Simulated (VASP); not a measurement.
# MgO (Fm-3m) in VASP: elastic constants with r2SCAN

Aim: the elastic constants of MgO with r2SCAN.

Everything below comes from runs of VASP 6.6.1. Logs are shortened: lines on timing, memory, paths and dates and some standing lists are left out, and cuts for length are marked.

## (1) The cell of the first run

Symmetry: Fm-3m, No. 225, cubic system. Conventional cell: a = 4.172 Å, b = 4.172 Å, c = 4.172 Å, α = 90.00°, β = 90.00°, γ = 90.00°. Within 2.8 Å of Mg (site symmetry m-3m) lie 6 O at 2.09 Å. Within 2.8 Å of O (site symmetry m-3m) lie 6 Mg at 2.09 Å.

## (2) Elastic constants, r2SCAN

Input file INCAR:

```
PREC = Accurate
ENCUT = 600
EDIFF = 1E-8
ISMEAR = 0
SIGMA = 0.01
LREAL = False
LASPH = True
NELM = 60
ALGO = Normal
ISIF = 3
LWAVE = False
LCHARG = True
METAGGA = R2SCAN
LMIXTAU = True
IBRION = 6
NFREE = 2
POTIM = 0.015
NSW = 1
```

Input file KPOINTS:

```
Automatic mesh
0
Gamma
  10 10 10
```

Input file POSCAR:

```
MgO
1.0
    0.0000000000      2.0861972156      2.0861972156
    2.0861972156      0.0000000000      2.0861972156
    2.0861972156      2.0861972156      0.0000000000
Mg O
1 1
Direct
    0.0000000000      0.0000000000      0.0000000000
    0.5000000000      0.5000000000      0.5000000000
```

Potentials or basis: VASP PAW PBE potentials, release 64 (Mg, O).

Run with:

```console
$ cat potpaw_PBE.64/Mg/POTCAR potpaw_PBE.64/O/POTCAR > POTCAR
$ mpirun -np 1 vasp_std > vasp.out
```

OUTCAR:

```text
PREC = Accurate
   ENCUT = 600
   EDIFF = 1E-8
   ISMEAR = 0
   LREAL = False
   LASPH = True
   NELM = 60
   ISIF = 3
   METAGGA = R2SCAN
   IBRION = 6
   NFREE = 2
   POTIM = 0.015
   NSW = 1

 ion  position               nearest neighbor table
   1  0.000  0.000  0.000-   2 2.09   2 2.09   2 2.09   2 2.09   2 2.09   2 2.09
   2  0.500  0.500  0.500-   1 2.09   1 2.09   1 2.09   1 2.09   1 2.09   1 2.09

  LATTYP: Found a face centered cubic cell.
 ALAT       =     4.1723944312

  Lattice vectors:

 A1 = (   0.0000000000,   2.0861972156,   2.0861972156)
 A2 = (   2.0861972156,   0.0000000000,   2.0861972156)
 A3 = (   2.0861972156,   2.0861972156,   0.0000000000)

Analysis of symmetry for initial positions (statically):
=====================================================================
 Subroutine PRICEL returns:
 Original cell was already a primitive cell.

 Routine SETGRP: Setting up the symmetry group for a
 face centered cubic supercell.

 Subroutine GETGRP returns: Found 48 space group operations
 (whereof 48 operations were pure point group operations)
 out of a pool of 48 trial point group operations.

The static configuration has the point symmetry O_h .

Analysis of symmetry for dynamics (positions and initial velocities):
=====================================================================
 Subroutine PRICEL returns:
 Original cell was already a primitive cell.

 Routine SETGRP: Setting up the symmetry group for a
 face centered cubic supercell.

 Subroutine GETGRP returns: Found 48 space group operations
 (whereof 48 operations were pure point group operations)
 out of a pool of 48 trial point group operations.

The dynamic configuration has the point symmetry O_h .

 Subroutine INISYM returns: Found 48 space group operations
 (whereof 48 operations are pure point group operations),
 and found     1 'primitive' translations

[... 599 lines left out ...]
      3       1.6252      2.00000
      4       1.8459      2.00000
      5      13.8185      0.00000
      6      14.2730      0.00000
      7      18.0760      0.00000
      8      22.8478      0.00000

 [... further k-points ...]

------------------------ aborting loop because EDIFF is reached ----------------------------------------

  FORCE on cell =-STRESS in cart. coord.  units (eV):
  Direction    XX          YY          ZZ          XY          YZ          ZX
  --------------------------------------------------------------------------------------
  -------------------------------------------------------------------------------------
  Total        0.3060347      0.2956583      0.2956583      0.0000000      0.0000000      0.0000000
  in kB       27.0013292     26.0858219     26.0858219      0.0000000      0.0000000      0.0000000
  external PRESSURE =      26.3909910 kB  Pullay stress =       0.0000000 kB
[... 17 lines left out ...]
  FREE ENERGIE OF THE ION-ELECTRON SYSTEM (eV)
  ---------------------------------------------------
  free  energy   TOTEN  =       -16.1616439714 eV

  energy  without entropy=      -16.1616439714  energy(sigma->0) =      -16.16164397

 INTERNAL STRAIN TENSORS FROM STRAINED CELLS
 ============================================

 INTERNAL STRAIN TENSOR FOR ION    1 for displacements in x,y,z  (eV/Angst):
          X           Y           Z          XY          YZ          ZX
  --------------------------------------------------------------------------------
  x     0.00000     0.00000     0.00000     0.00000    -0.00000     0.00000
  y     0.00000     0.00000    -0.00000    -0.00000    -0.00000     0.00000
  z    -0.00000    -0.00000    -0.00000     0.00000     0.00000     0.00000

 INTERNAL STRAIN TENSORS FROM DISPLACED ATOMS
 ============================================

 INTERNAL STRAIN TENSOR FOR ION    1 for displacements in x,y,z  (eV/Angst):
          X           Y           Z          XY          YZ          ZX
  --------------------------------------------------------------------------------
  x     0.00000     0.00000     0.00000     0.00000     0.00000     0.00000
  y     0.00000     0.00000     0.00000     0.00000     0.00000     0.00000
  z     0.00000     0.00000     0.00000     0.00000     0.00000     0.00000

 INTERNAL STRAIN TENSOR FOR ION    2 for displacements in x,y,z  (eV/Angst):
          X           Y           Z          XY          YZ          ZX
  --------------------------------------------------------------------------------
  x     0.00000     0.00000     0.00000     0.00000     0.00000     0.00000
  y     0.00000     0.00000     0.00000     0.00000     0.00000     0.00000
  z     0.00000     0.00000     0.00000     0.00000     0.00000     0.00000

 Eigenvectors and eigenvalues of the dynamical matrix
 ----------------------------------------------------

   1 f  =   12.678843 THz    79.663522 2PiTHz  422.920688 cm-1    52.435459 meV
             X         Y         Z           dx          dy          dz
      0.000000  0.000000  0.000000     0.000000   -0.553737   -0.291073
      2.086197  2.086197  2.086197    -0.000000    0.690568    0.362999
[... 21 lines left out ...]
   6 f/i=    0.072974 THz     0.458506 2PiTHz    2.434136 cm-1     0.301794 meV
             X         Y         Z           dx          dy          dz
      0.000000  0.000000  0.000000     0.000000    0.284318    0.726509
      2.086197  2.086197  2.086197     0.000000    0.227982    0.582557

--------------------------------------------------------------------------------------------------------

 ELASTIC MODULI CONTR FROM IONIC RELAXATION (kBar)
 Direction    XX          YY          ZZ          XY          YZ          ZX
 --------------------------------------------------------------------------------
 XX           0.0000      0.0000      0.0000      0.0000      0.0000      0.0000
 YY           0.0000      0.0000      0.0000      0.0000      0.0000      0.0000
 ZZ           0.0000      0.0000      0.0000      0.0000      0.0000      0.0000
 XY           0.0000      0.0000      0.0000      0.0000      0.0000      0.0000
 YZ           0.0000      0.0000      0.0000      0.0000      0.0000      0.0000
 ZX           0.0000      0.0000      0.0000      0.0000      0.0000      0.0000
 --------------------------------------------------------------------------------

 TOTAL ELASTIC MODULI (kBar)
 Direction    XX          YY          ZZ          XY          YZ          ZX
 --------------------------------------------------------------------------------
 XX        3428.4963    970.1981    970.1981      0.0000      0.0000      0.0000
 YY         970.1981   3428.4963    970.1981      0.0000     -0.0000     -0.0000
 ZZ         970.1981    970.1981   3428.4963     -0.0000      0.0000     -0.0000
 XY           0.0000      0.0000     -0.0000   1616.2658      0.0000      0.0000
 YZ           0.0000     -0.0000      0.0000      0.0000   1616.2658      0.0000
 ZX           0.0000     -0.0000     -0.0000      0.0000      0.0000   1616.2658
 --------------------------------------------------------------------------------
```

OSZICAR:

```text
N       E                     dE             d eps       ncg     rms          rms(c)
DAV:   1     0.102595792722E+02    0.10260E+02   -0.56088E+03   904   0.105E+03
DAV:   2    -0.194059141764E+02   -0.29665E+02   -0.27686E+02   904   0.157E+02
DAV:   3    -0.198280309518E+02   -0.42212E+00   -0.42212E+00   960   0.209E+01
[... 273 lines left out ...]
DAV:  11    -0.161616440014E+02    0.15040E-06   -0.32910E-09  1752   0.908E-04    0.415E-05
DAV:  12    -0.161616439703E+02    0.31118E-07   -0.18633E-09  1016   0.675E-04    0.299E-05
DAV:  13    -0.161616439567E+02    0.13577E-07   -0.14471E-10   984   0.144E-04    0.186E-05
DAV:  14    -0.161616439696E+02   -0.12936E-07   -0.12497E-10   952   0.146E-04    0.162E-06
DAV:  15    -0.161616439714E+02   -0.17200E-08   -0.67318E-12   968   0.387E-05
  17 F= -.16161644E+02 E0= -.16161644E+02  d E =-.282110E-56
```

Wall time 8.6 min (1 thread of Intel Xeon 6975P-C (Granite Rapids), shared host); peak memory 0.23 GiB.

Results:

* Elastic constants C11, C12, C44: 345, 100, 162 GPa
* Voigt bulk modulus: 182 GPa
* Highest phonon frequency at Γ, LO-TO splitting left out: 423 cm⁻¹

Phonon frequencies in cm⁻¹ (negative: imaginary):
| q point | frequencies |
| --- | --- |
| (0.000, 0.000, 0.000) | -2 -2 -2 423 423 423 |

Elastic tensor in Voigt notation (GPa, in the Cartesian axes of the cell as first typed):
```
345 100 100   0   0   0
100 345 100   0   0   0
100 100 345   0   0   0
  0   0   0 162   0   0
  0   0   0   0 162   0
  0   0   0   0   0 162
```

Clamped-ion elastic tensor (GPa):
```
345 100 100   0   0   0
100 345 100   0   0   0
100 100 345   0   0   0
  0   0   0 162   0   0
  0   0   0   0 162   0
  0   0   0   0   0 162
```

Note on the elastic constants: the cell is under a pressure of 2.6 GPa, the mean of the first three numbers on OUTCAR's first "in kB" line. That line isn't among those quoted here. With IBRION = 6, VASP's tables follow a convention in which the nine constants of the upper-left block (C11, C12, …, C33) lack the cell's pressure, while stability, moduli and sound speeds follow from the slopes of stress against strain, which include it. So 2.6 GPa was added to those nine, and the others, such as C44, are unchanged. That makes C11 345 GPa in place of 343, and the Voigt bulk modulus 182 GPa in place of 179. The table in the OUTCAR excerpt is as VASP printed it.

Caveat: the cell is under stress, which shifts elastic constants; the PAW data sets were made with another functional, which shifts forces and pressure a little.
